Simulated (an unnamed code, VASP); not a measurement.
**Ti8PN6: VASP beside the unnamed code**

File INCAR:

```
  PREC = Accurate
  ENCUT = 520
  EDIFF = 1E-6
  ISMEAR = 1
  SIGMA = 0.1
  LREAL = False
  LASPH = True
  NELM = 120
  ALGO = Normal
  ISIF = 2
  LWAVE = False
  LCHARG = False
  GGA = PS
  NBANDS = 78
  GGA_COMPAT = False
```

File KPOINTS:

```
Automatic mesh
0
Gamma
  4 4 4
```

The input POSCAR:

```
Ti8PN6
1.0
    0.0000000000      4.2465873500      4.2465873500
    4.2465873500      0.0000000000      4.2465873500
    4.2465873500      4.2465873500      0.0000000000
Ti P N
8 1 6
Direct
    0.0006148400      0.0031423600     -0.0147507500
    0.0006157700      0.0031432600      0.5135188100
   -0.0064465800      0.5052711700      0.0018503400
   -0.0722367900      0.5846402400      0.4950611700
    0.5027143500     -0.0039126000      0.0018617600
    0.5820546200     -0.0697210700      0.4950961200
    0.4969409700      0.4994286300      0.0133558800
    0.4969420200      0.4994296300      0.4927991300
    0.2426544800      0.2451039300      0.5073837100
    0.2419632600      0.7772867500      0.2416379100
    0.2573819400      0.7237462600      0.7606988000
    0.7747489200      0.2444580900      0.2416594200
    0.7212143800      0.2598657200      0.7607228400
    0.7478903100      0.7504262200      0.2197232100
    0.7478903200      0.7504262400      0.7844855100
```

Input for the unnamed code:

```yaml
crystal:
  lattice:
    - [0.0, 4.24658735, 4.24658735]
    - [4.24658735, 0.0, 4.24658735]
    - [4.24658735, 4.24658735, 0.0]
  atoms:
    - { symbol: Ti, position: [0.00061484, 0.00314236, -0.01475075] }
    - { symbol: P, position: [0.24265448, 0.24510393, 0.50738371] }
    - { symbol: Ti, position: [0.00061577, 0.00314326, 0.51351881] }
    - { symbol: Ti, position: [-0.00644658, 0.50527117, 0.00185034] }
    - { symbol: "N", position: [0.24196326, 0.77728675, 0.24163791] }
    - { symbol: Ti, position: [-0.07223679, 0.58464024, 0.49506117] }
    - { symbol: "N", position: [0.25738194, 0.72374626, 0.7606988] }
    - { symbol: Ti, position: [0.50271435, -0.0039126, 0.00186176] }
    - { symbol: "N", position: [0.77474892, 0.24445809, 0.24165942] }
    - { symbol: Ti, position: [0.58205462, -0.06972107, 0.49509612] }
    - { symbol: "N", position: [0.72121438, 0.25986572, 0.76072284] }
    - { symbol: Ti, position: [0.49694097, 0.49942863, 0.01335588] }
    - { symbol: "N", position: [0.74789031, 0.75042622, 0.21972321] }
    - { symbol: Ti, position: [0.49694202, 0.49942963, 0.49279913] }
    - { symbol: "N", position: [0.74789032, 0.75042624, 0.78448551] }
basis:
  ecutwfc: 420
  xc_grid: 2
hamiltonian:
  xc: pbesol
  pseudopotentials: { kind: paw, paw: { folder: soft_1 } }
kpoints:
  mp_grid: { grid: [4, 4, 4] }
scf:
  occupations: { method: methfessel_paxton, width: 0.1 }
  max_iter: 140
output:
  forces: true
  eigenvalues: true
checkpoint:
  write: "../q0.top.pbesol.run"
  compress: false
  write_wavefunctions: false
  write_every: 100000
```

Alike in both runs: task single point; functional PBEsol; k mesh 4 × 4 × 4; occupations methfessel-paxton of order 1, width 0.1 eV; no spin polarisation.

|  | VASP | unnamed code |
| --- | --- | --- |
| version | VASP 6.6.1 | unnamed code |
| potentials or method | VASP PAW PBE potentials, release 64 (Ti_sv, P, N) | plane-wave PAW DFT |
| plane-wave cutoff (eV) | 520 | 420 |
| valence electrons in the cell | 131 | 131 |

```tsv
	VASP	unnamed code	unnamed code less VASP
rms of the force components (eV/Å)	0.066	0.084	+0.0174
```

VASP's potentials were made for PBE, not for PBEsol, and the unnamed code warns of the same on its side. The unnamed code's warnings: structure snapped to symmetry.

Run times:

|  | VASP | unnamed code |
| --- | --- | --- |
| wall time | not given | 12 s |
| run on | 1 core | 4 threads |
| processor | virtual AMD Turin | Intel Xeon Platinum 8259CL (Skylake/Cascade Lake) |
| launch command | `mpirun -np 1 vasp_std > vasp.out` | `dft run input.yaml --threads 4 --pin off --max-ram 9420MiB --backend cpu --events-out ev --progress --plain --runs-dir out` |

Each time is that of a single run on a shared host, so it is rough. A time includes anything else that the run computed. The unnamed code was a development build. These times show the scale of the cost.
